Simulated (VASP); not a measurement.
# Ni2SbH (P4mm) in VASP: single point with PBE

Aim: the single point of Ni2SbH with PBE.

Program: VASP 6.6.1. These are calculated values, not measurements. Logs are shortened: lines on timing, memory, paths and dates and some standing lists are left out, and cuts for length are marked.

### Step 1. The cell of the first run

Symmetry: P4mm, No. 99, tetragonal system. Conventional cell: a = 2.820 Å, b = 2.820 Å, c = 6.770 Å, α = 90.00°, β = 90.00°, γ = 90.00°. Within 3.1 Å of Ni (site symmetry 4mm) lie 5 Ni at 2.35 to 2.82 Å and 4 Sb at 2.67 Å and 4 H at 2.95 Å. Within 2.7 Å of Ni (site symmetry 4mm) lie 4 H at 2.00 Å and 1 Ni at 2.35 Å. Sb (site symmetry 4mm) has 8 Ni at 2.67 to 3.31 Å and 1 H at 2.82 Å and 4 Sb at 2.82 Å within 3.5 Å. H (site symmetry 4mm) has 4 Ni at 2.00 Å within 2.7 Å.

### Step 2. Single point, PBE, collinear spin, antiferromagnetic start

INCAR reads:

```
SYSTEM = Ni2SbH
  PREC = Accurate
  ENCUT = 690
  EDIFF = 1E-6
  ISMEAR = 0
  SIGMA = 0.1
  LREAL = .False.
  LASPH = .True.
  NELM = 200
  ALGO = Normal
  ISIF = 2
  LWAVE = .False.
  LCHARG = .True.
  ISPIN = 2
  MAGMOM = -2 2 0 0
  LORBIT = 11
  LMAXMIX = 4
  GGA = PE
  LELF = .True.
  LVHAR = .True.
  NBANDS = 38
  GGA_COMPAT = .False.
```

KPOINTS reads:

```
regular mesh
0
Gamma
  6 6 4
  0 0 0
```

POSCAR reads:

```
Ni2SbH
1.0
    2.8199699362      0.0000000000      0.0000000000
    0.0000000000      2.8199699362      0.0000000000
    0.0000000000      0.0000000000      6.7703959648
Ni Sb H
2 1 1
Direct
    0.0000000000      0.0000000000      0.7266310510
    0.0000000000      0.0000000000      0.3790582849
    0.5000000000      0.5000000000     -0.0110818443
    0.5000000000      0.5000000000      0.4053925084
```

Potentials or basis: VASP PAW PBE potentials, release 64 (Ni_sv_GW, Sb_d_GW, H).

Launch:

```
cat potpaw_PBE.64/Ni_sv_GW/POTCAR potpaw_PBE.64/Sb_d_GW/POTCAR potpaw_PBE.64/H/POTCAR > POTCAR
mpirun -np 1 vasp_std > vasp.out
```

OUTCAR:

```text
SYSTEM = Ni2SbH
   PREC = Accurate
   ENCUT = 690
   EDIFF = 1E-6
   ISMEAR = 0
   LREAL = .False.
   LASPH = .True.
   NELM = 200
   ISIF = 2
   ISPIN = 2
   LORBIT = 11
   GGA = PE

 ion  position               nearest neighbor table
   1  0.000  0.000  0.727-   2 2.35   3 2.67   3 2.67   3 2.67   3 2.67
   2  0.000  0.000  0.379-   1 2.35
   3  0.500  0.500  0.989-   1 2.67   1 2.67   1 2.67   1 2.67
   4  0.500  0.500  0.405-

  LATTYP: Found a simple tetragonal cell.
 ALAT       =     2.8199699362
 C/A-ratio  =     2.4008752285

  Lattice vectors:

 A1 = (   2.8199699362,   0.0000000000,   0.0000000000)
 A2 = (   0.0000000000,   2.8199699362,   0.0000000000)
 A3 = (   0.0000000000,   0.0000000000,   6.7703959648)

Analysis of symmetry for initial positions (statically):
=====================================================================
 Subroutine PRICEL returns:
 Original cell was already a primitive cell.

 Routine SETGRP: Setting up the symmetry group for a
 simple tetragonal supercell.

 Subroutine GETGRP returns: Found  8 space group operations
 (whereof  8 operations were pure point group operations)
 out of a pool of 16 trial point group operations.

The static configuration has the point symmetry C_4v.

Analysis of symmetry for dynamics (positions and initial velocities):
=====================================================================
 Subroutine PRICEL returns:
 Original cell was already a primitive cell.

 Routine SETGRP: Setting up the symmetry group for a
 simple tetragonal supercell.

 Subroutine GETGRP returns: Found  8 space group operations
 (whereof  8 operations were pure point group operations)
 out of a pool of 16 trial point group operations.

The dynamic configuration has the point symmetry C_4v.

Analysis of structural, dynamic, and magnetic symmetry:
=====================================================================
 Subroutine PRICEL returns:
 Original cell was already a primitive cell.

 Routine SETGRP: Setting up the symmetry group for a
 simple tetragonal supercell.

 Subroutine GETGRP returns: Found  8 space group operations
 (whereof  8 operations were pure point group operations)
 out of a pool of 16 trial point group operations.

The overall configuration has the point symmetry C_4v.

 Subroutine INISYM returns: Found  8 space group operations
 (whereof  8 operations are pure point group operations),
 and found     1 'primitive' translations

----------------------------------------------------------------------------------------

                                     Primitive cell

  volume of cell :      53.8397

  direct lattice vectors                    reciprocal lattice vectors
     2.819969936  0.000000000  0.000000000     0.354613710  0.000000000  0.000000000
     0.000000000  2.819969936  0.000000000     0.000000000  0.354613710  0.000000000
     0.000000000  0.000000000  6.770395965     0.000000000  0.000000000  0.147701849

  length of vectors
     2.819969936  2.819969936  6.770395965     0.354613710  0.354613710  0.147701849

  position of ions in fractional coordinates (direct lattice)
     0.000000000  0.000000000  0.726631051
     0.000000000  0.000000000  0.379058285
     0.500000000  0.500000000  0.988918156
     0.500000000  0.500000000  0.405392508

  ion indices of the primitive-cell ions
   primitive index   ion index
                 1           1
                 2           2
                 3           3
                 4           4

----------------------------------------------------------------------------------------

 KPOINTS: regular mesh

Automatic generation of k-mesh.
 Grid dimensions read from file:
 generate k-points for:    6    6    4

 Generating k-lattice:

  Cartesian coordinates                     Fractional coordinates (reciprocal lattice)
     0.059102285  0.000000000  0.000000000     0.166666667  0.000000000  0.000000000
     0.000000000  0.059102285  0.000000000     0.000000000  0.166666667  0.000000000
     0.000000000  0.000000000  0.036925462     0.000000000  0.000000000  0.250000000

  Length of vectors
     0.059102285  0.059102285  0.036925462

  Shift w.r.t. Gamma in fractional coordinates (k-lattice)
     0.000000000  0.000000000  0.000000000

 Subroutine IBZKPT returns following result:
 ===========================================

 Found     30 irreducible k-points:

 Following reciprocal coordinates:
            Coordinates               Weight
  0.000000  0.000000  0.000000      1.000000
  0.166667  0.000000  0.000000      4.000000
  0.333333  0.000000  0.000000      4.000000
  0.500000  0.000000  0.000000      2.000000
  0.166667  0.166667  0.000000      4.000000
  0.333333  0.166667  0.000000      8.000000
[... 16 lines left out ...]
  0.333333  0.000000  0.500000      4.000000
  0.500000  0.000000  0.500000      2.000000
 [... further k-points ...]
   k-points           NKPTS =     30   k-points in BZ     NKDIM =     30   number of bands    NBANDS=     38
   number of dos      NEDOS =    301   number of ions     NIONS =      4
   total plane-waves  NPLWV =  34560
   dimension x,y,z NGX =    24 NGY =   24 NGZ =   60
   dimension x,y,z NGXF=    48 NGYF=   48 NGZF=  120
   ions per type =               2   1   1
   NGX,Y,Z   is equivalent  to a cutoff of  14.15, 14.15, 14.73 a.u.
   NGXF,Y,Z  is equivalent  to a cutoff of  28.30, 28.30, 29.47 a.u.
 SYSTEM =  Ni2SbH
   PREC   = accura    normal or accurate (medium, high low for compatibility)
   ISTART =      0    job   : 0-new  1-cont  2-samecut
   ICHARG =      2    charge: 1-file 2-atom 10-const
   ISPIN  =      2    spin polarized calculation?
   LNONCOLLINEAR =      F non collinear calculations
   LSORBIT =      F    spin-orbit coupling
   LASPH  =      T    aspherical Exc in radial PAW
   ENCUT  =  690.0 eV  50.71 Ry    7.12 a.u.   6.04  6.04 14.50*2*pi/ulx,y,z
   NELM   =    200;   NELMIN=  2; NELMDL= -5     # of ELM steps
   EDIFF  = 0.1E-05   stopping-criterion for ELM
   LREAL  =      F    real-space projection
   EDIFFG = 0.1E-04   stopping-criterion for IOM
   NSW    =      0    number of steps for IOM
   IBRION =     -1    ionic relax: 0-MD 1-quasi-New 2-CG
   NFREE  =      0    steps in history (QN), initial steepest desc. (CG)
   ISIF   =      2    stress and relaxation
   ISYM   =      2    0-nonsym 1-usesym 2-fastsym
   POTIM  = 0.5000    time-step for ionic-motion
   TEBEG  =    0.0;   TEEND  =   0.0 temperature during run
   PSTRESS=    0.0 pullay stress
   NELECT =      52.0000    total number of electrons
   NUPDOWN=      -1.0000    fix difference up-down
   EMIN   =  10.00;   EMAX   =-10.00  energy-range for DOS
   EFERMI =   0.00;   METHOD = LEGACY
   ISMEAR =     0;   SIGMA  =   0.10  broadening in eV -4-tet -1-fermi 0-gaus
   EFERMI_NEDOS =   21; number of points for ismear=-14 and -15
   IALGO  =     38    algorithm
   IMIX   =      4    mixing-type and parameters
     AMIX     =   0.40;   BMIX     =  1.00
     AMIX_MAG =   1.60;   BMIX_MAG =  1.00
  volume/ion in A,a.u.               =      13.46        90.83
  Fermi-wavevector in a.u.,A,eV,Ry     =   1.618235  3.058021 35.629368  2.618685
  Thomas-Fermi vector in A             =   2.712531
   LORBIT       =     11    0 simple, 1 ext, 2 COOP (PROOUT), +10 PAW based schemes
   GGA     = PE    functional components
   LHFCALC =     F    Hartree Fock is set to
   AEXX    =    0.0000 exact exchange contribution
   IVDW    =     0    specifies the selected vdW correction
   LEPSILON=     F    determine dielectric tensor
   LRPA    =     F    only Hartree local field effects (RPA)
 spin polarized calculation
 Gauss-broadening in eV      SIGMA  =   0.10
  energy-cutoff  :      690.00
  volume of cell :       53.84
 maximum number of plane-waves:      2240
   NGX = 13   NGY = 13   NGZ = 29

 number of electron      51.9999945 magnetization       0.0534504

 number of electron      51.9999943 magnetization      -0.0014961

 Free energy of the ion-electron system (eV)
  ---------------------------------------------------
  ext. energy  EPLUGINS =         0.00000000
  ---------------------------------------------------
  free energy    TOTEN  =       -18.37858520 eV

  energy without entropy =      -18.36154210  energy(sigma->0) =      -18.37006365

 E-fermi :   6.2191     XC(G=0): -11.7469

 val. band max:        6.2174119421   @ k =   0.5000   0.1667   0.5000
 cond. band min:       6.2551043697   @ k =   0.3333   0.3333   0.2500
 fundamental gap:      0.0376924276
 Fermi energy:         6.2191227932

 spin component 1

 k-point     1 :       0.0000    0.0000    0.0000
  band No.  band energies     occupation
      1     -96.4559      1.00000
      2     -96.2602      1.00000
      3     -56.9729      1.00000
      4     -56.8244      1.00000
      5     -56.8244      1.00000
      6     -56.6727      1.00000
[... 30 lines left out ...]
     37      20.0313      0.00000
     38      20.0683      0.00000
[... 941 lines left out ...]
     37      21.6083      0.00000
     38      22.5834      0.00000

 [... further k-points ...]

 spin component 2

 k-point     1 :       0.0000    0.0000    0.0000
  band No.  band energies     occupation
      1     -96.4570      1.00000
      2     -96.2608      1.00000
      3     -56.9741      1.00000
      4     -56.8256      1.00000
      5     -56.8256      1.00000
      6     -56.6733      1.00000
[... 30 lines left out ...]
     37      20.0311      0.00000
     38      20.0385      0.00000
[... 941 lines left out ...]
     37      21.6045      0.00000
     38      22.4845      0.00000

 [... further k-points ...]
[... 5 lines left out ...]
  --------------------------------------------------------------------------------------
  -------------------------------------------------------------------------------------
  Total       -0.3678042     -0.3678042     -0.1730112      0.0000000      0.0000000      0.0000000
  in kB      -10.9452139    -10.9452139     -5.1485116      0.0000000      0.0000000      0.0000000
  external PRESSURE =      -9.0129798 kB  Pullay stress =       0.0000000 kB

 VOLUME and BASIS-vectors are now :
 -----------------------------------------------------------------------------
  energy-cutoff  :      690.00
  volume of cell :       53.84
      direct lattice vectors                 reciprocal lattice vectors
     2.819969936  0.000000000  0.000000000     0.354613710  0.000000000  0.000000000
     0.000000000  2.819969936  0.000000000     0.000000000  0.354613710  0.000000000
     0.000000000  0.000000000  6.770395965     0.000000000  0.000000000  0.147701849

 POSITION                                       TOTAL-FORCE (eV/Angst)
 -----------------------------------------------------------------------------------
      0.00000      0.00000      4.91958        -0.000000     -0.000000      0.010771
      0.00000      0.00000      2.56637         0.000000     -0.000000      0.023561
      1.40998      1.40998      6.69537        -0.000000      0.000000     -0.023572
      1.40998      1.40998      2.74467        -0.000000     -0.000000     -0.010760
 -----------------------------------------------------------------------------------
    total drift:                                0.000000     -0.000000     -0.002442

  FREE ENERGIE OF THE ION-ELECTRON SYSTEM (eV)
  ---------------------------------------------------
  free  energy   TOTEN  =       -18.3785852050 eV

  energy  without entropy=      -18.3615420983  energy(sigma->0) =      -18.37006365

 total charge

# of ion       s       p       d       f       tot
--------------------------------------------------
    1        2.201   6.179   7.943   0.003  16.326
    2        2.177   6.145   7.913   0.002  16.236
    3        1.339   1.405  10.112   0.034  12.889
    4        0.439   0.015   0.000   0.000   0.454
--------------------------------------------------
tot          6.156  13.744  25.967   0.039  45.906

 magnetization (x)

# of ion       s       p       d       f       tot
--------------------------------------------------
    1       -0.000  -0.000  -0.001   0.000  -0.001
    2        0.000   0.000  -0.000   0.000  -0.000
    3       -0.000  -0.000   0.000   0.000  -0.000
    4        0.000   0.000   0.000   0.000   0.000
--------------------------------------------------
tot          0.000  -0.000  -0.001   0.000  -0.001
```

Run time: 5.3 min. Hardware: 1 thread of Intel Xeon 6975P-C (Granite Rapids), shared host; peak memory 0.33 GiB.

What came out:

```yaml
Free_energy: -18.3786 eV
Pressure: -0.9 GPa
Largest_force: 0.024 eV/Å
Band_gap_on_the_k_mesh: zero (filled and empty bands overlap)
Net_moment: 0.00 μB per cell
Valence_electrons_inside_the_program's_atomic_spheres: Ni 16.33, 16.24; Sb 12.89; H 0.45
```

Forces in eV/Å, atoms in the order of the input:
```
Ni   0.000  0.000  0.011
Ni   0.000  0.000  0.024
Sb   0.000  0.000 -0.024
H    0.000  0.000 -0.011
```

Caveat: the k points lie up to 0.37 Å⁻¹ apart, too coarse for converged energies and pressures of a metal; the moments typed at the start vanished in this run; spin-orbit coupling is left out, which moves the levels of the heavy elements.

The gap in the log of VASP goes by the Fermi energy; the results here count the filled bands.